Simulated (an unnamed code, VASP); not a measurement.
Ti2O3: VASP beside the unnamed code

The input POSCAR:

```
Ti2O3
1.0
    2.5486601586      1.4714696286      4.5835846545
   -2.5486601586      1.4714696286      4.5835846545
    0.0000000000     -2.9429392573      4.5835846545
Ti O
4 6
Direct
    0.3439662346      0.3439662346      0.3439662346
    0.1560337654      0.1560337654      0.1560337654
    0.6560337654      0.6560337654      0.6560337654
    0.8439662346      0.8439662346      0.8439662346
    0.5647038612      0.9352961388      0.2500000000
    0.2500000000      0.5647038612      0.9352961388
    0.9352961388      0.2500000000      0.5647038612
    0.4352961388      0.0647038612      0.7500000000
    0.7500000000      0.4352961388      0.0647038612
    0.0647038612      0.7500000000      0.4352961388
```

File INCAR.step1:

```
  PREC = Accurate
  ENCUT = 520
  ISMEAR = -1
  SIGMA = 0.02
  LREAL = False
  LASPH = True
  NELM = 100
  NBANDS = 53
  GGA = PE
  ALGO = Normal
  EDIFF = 1E-4
  LWAVE = True
  LCHARG = False
```

File INCAR.step2:

```
  PREC = Accurate
  ENCUT = 520
  EDIFF = 1E-6
  ISMEAR = -1
  SIGMA = 0.02
  LREAL = False
  LASPH = True
  NELM = 100
  ALGO = Normal
  ISIF = 2
  LWAVE = False
  LCHARG = True
  METAGGA = R2SCAN
  LMIXTAU = True
  LELF = True
  LVHAR = True
  NBANDS = 53
  ISTART = 1
```

The input KPOINTS:

```
Automatic mesh
0
Gamma
  6 6 6
```

Input for the unnamed code:

```yaml
crystal:
  lattice:
    - [2.5486601586, 1.4714696286, 4.5835846545]
    - [-2.5486601586, 1.4714696286, 4.5835846545]
    - [0.0, -2.9429392573, 4.5835846545]
  atoms:
    - { symbol: Ti, position: [0.3439662346, 0.3439662346, 0.3439662346] }
    - { symbol: Ti, position: [0.1560337654, 0.1560337654, 0.1560337654] }
    - { symbol: Ti, position: [0.6560337654, 0.6560337654, 0.6560337654] }
    - { symbol: Ti, position: [0.8439662346, 0.8439662346, 0.8439662346] }
    - { symbol: O, position: [0.5647038612, 0.9352961388, 0.25] }
    - { symbol: O, position: [0.25, 0.5647038612, 0.9352961388] }
    - { symbol: O, position: [0.9352961388, 0.25, 0.5647038612] }
    - { symbol: O, position: [0.4352961388, 0.0647038612, 0.75] }
    - { symbol: O, position: [0.75, 0.4352961388, 0.0647038612] }
    - { symbol: O, position: [0.0647038612, 0.75, 0.4352961388] }
kpoints:
  mp_grid: { grid: [6, 6, 6] }
  band_path:
    path:
      - [0.0, 0.0, 0.0]
      - [0.5, 0.5, 0.5]
      - [0.7646263576, 0.2353736424, 0.5]
      - [0.5, -0.2353736424, 0.2353736424]
      - [0.5, 0.0, 0.0]
      - [0.3676868212, -0.3676868212, 0.0]
      - [0.6323131788, 0.0, 0.3676868212]
      - [0.5, 0.0, 0.5]
      - [0.4, 0.4, 0.4]
    npoints: 1
hamiltonian:
  xc: r2scan
scf:
  occupations: { method: fermi_dirac, width: 0.02 }
  n_extra_bands: 6
output:
  forces: true
  stress: true
  eigenvalues: true
  write_density: true
  write_potential: true
  elf: true
  volumetric_format: npy
```

Alike in both runs: task single point; functional r2SCAN; k mesh 6 × 6 × 6; occupations fermi-dirac, width 0.02 eV; no spin polarisation.

```csv
,VASP,unnamed code
version,VASP 6.6.1,unnamed code
potentials or method,"VASP PAW PBE potentials, release 64 (Ti_sv, O)","plane waves, PAW"
plane-wave cutoff (eV),520,500
valence electrons in the cell,84,84
```

The unnamed code gave:

* pressure (GPa): 0.0
* traceless stress, the component that is largest in VASP (GPa): -0.01
* rms of the force components (eV/Å): 0.000

Task: Estimate VASP's values.

Result: Pressure (GPa): 1.5; traceless stress, the component that is largest in VASP (GPa): 0.11; rms of the force components (eV/Å): 0.029.

VASP's potentials were made for PBE, not for r2SCAN. Atom by atom the forces differ by 0.029 eV/Å (rms over components).

How long it took:

- unnamed code: 7.8 s of wall time on 4 threads of an Intel Xeon Platinum 8259CL (Skylake/Cascade Lake), started by `dft run input.yaml --threads 4 --pin off --max-ram 9216MiB --backend cpu --events-out ev --progress --plain --runs-dir out`.

Each time is that of a single run on a shared host, so it is rough. A run may also have computed things that aren't shown. The unnamed code was a development build. These times show the scale of the cost.
